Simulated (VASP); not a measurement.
Set up this calculation in VASP 6.6.1, as the native input.

```yaml
Task: electric field gradients
Functional: r2SCAN
Potentials_or_basis: VASP PAW PBE potentials, release 64 (Ru_sv)
Cutoff: 460 eV
k_mesh: 14 × 14 × 8
Occupations: fermi-dirac, width 0.03 eV
Spin: no spin polarisation
Dipole_correction: no
Further_INCAR_settings: ALGO = Normal; EDIFF = 1e-08; NBANDS = 23
```

The system is Ru.

```
Ru
1.0
     2.70580    0.00000    0.00000
    -1.35290    2.34329    0.00000
     0.00000    0.00000    4.28190
Ru
2
Direct
  0.33333 0.66667 0.25000
  0.66667 0.33333 0.75000
```

These files were run (other wordings do the same):

POSCAR

```
Ru
1.0
    2.7057993342      0.0000000000      0.0000000000
   -1.3528996671      2.3432909610      0.0000000000
    0.0000000000      0.0000000000      4.2819000000
Ru
2
Direct
    0.3333333333      0.6666666667      0.2500000000
    0.6666666667      0.3333333333      0.7500000000
```

INCAR.step1

```
ALGO = Normal ; EDIFF = 1E-5
ENCUT = 460 ; GGA = PE
GGA_COMPAT = False ; ISMEAR = -1
LASPH = True ; LCHARG = False
LREAL = False ; LWAVE = True
NBANDS = 23 ; NELM = 120
PREC = Accurate ; SIGMA = 0.03
```

INCAR.step2

```
ALGO = Normal ; EDIFF = 1E-8
ENCUT = 460 ; GGA_COMPAT = False
ISIF = 2 ; ISMEAR = -1
ISTART = 1 ; LASPH = True
LCHARG = False ; LEFG = True
LMIXTAU = True ; LREAL = False
LWAVE = False ; METAGGA = R2SCAN
NBANDS = 23 ; NELM = 120
PREC = Accurate ; SIGMA = 0.03
```

KPOINTS

```
k-points
0
Gamma
  14 14 8
```

Potentials or basis: VASP PAW PBE potentials, release 64 (Ru_sv).

Launch:

```console
$ cat potpaw_PBE.64/Ru_sv/POTCAR > POTCAR
$ cp INCAR.step1 INCAR
$ mpirun -np 1 vasp_std > vasp.out
$ cp INCAR.step2 INCAR
$ mpirun -np 1 vasp_std > vasp.out
```

It gave:

```json
{
 "Pressure": "-2.9 GPa",
 "Band gap on the k mesh": "zero (bands 16 and 17 overlap by 3.27 eV)",
 "Largest electric field gradient by atom": "Ru -12.0 V/Å²"
}
```

Caveat: without QUAD_EFG the Cq values of the log hold for a quadrupole moment of 1 mb, not for the nuclei; the PAW data sets were made with another functional, which shifts forces and pressure a little.

Run time: 4.8 min on 1 thread of Intel(R) Xeon(R) Platinum 8488C (Sapphire Rapids), on a shared host, peak memory 0.17 GiB.
